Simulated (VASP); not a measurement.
Wanted: the native input for a VASP 6.6.1 run.

```
Task                   : single point
Functional             : PBE
Potentials or basis    : VASP PAW PBE potentials, release 64 (Si, Ru_pv)
Cutoff                 : 500 eV
k mesh                 : 8 × 8 × 8
Occupations            : fermi-dirac, width 0.02 eV
Spin                   : no spin polarisation
Dipole correction      : no
Further INCAR settings : ALGO = Normal; EDIFF = 1e-06; NBANDS = 16
```

The structure of SiRu lies in POSCAR:

```
SiRu
1.0
    2.9340068971      0.0000000000      0.0000000000
    0.0000000000      2.9340068971      0.0000000000
    0.0000000000      0.0000000000      2.9340068971
Si Ru
1 1
Direct
    0.5000000000      0.5000000000      0.5000000000
    0.0000000000      0.0000000000      0.0000000000
```

One way to write it, as run:

INCAR

```
PREC     = Accurate       # precision mode
ENCUT    = 500            # plane-wave cutoff, eV
EDIFF    = 1E-6           # SCF threshold, eV
ISMEAR   = -1             # smearing method
SIGMA    = 0.02           # smearing width, eV
LREAL    = False          # projectors in reciprocal space
LASPH    = True           # aspherical terms in the spheres
NELM     = 120            # most SCF steps
ALGO     = Normal         # electronic algorithm
ISIF     = 2              # what is computed and relaxed
LWAVE    = False          # write WAVECAR
LCHARG   = False          # write CHGCAR
GGA      = PE             # functional
NBANDS   = 16             # bands
GGA_COMPAT= False
```

KPOINTS

```
regular mesh
0
Gamma
  8 8 8
```

Potentials or basis: VASP PAW PBE potentials, release 64 (Si, Ru_pv).

Command:

```console
$ cat potpaw_PBE.64/Si/POTCAR potpaw_PBE.64/Ru_pv/POTCAR > POTCAR
$ mpirun -np 1 vasp_std > vasp.out
```

It gave:

```yaml
Pressure: 0.0 GPa
Band_gap_on_the_k_mesh: zero (bands 9 and 10 overlap by 1.32 eV)
```

Run time: 5.5 s on 1 thread of Intel(R) Xeon(R) Platinum 8488C (Sapphire Rapids) (shared host), peak memory 0.14 GiB.
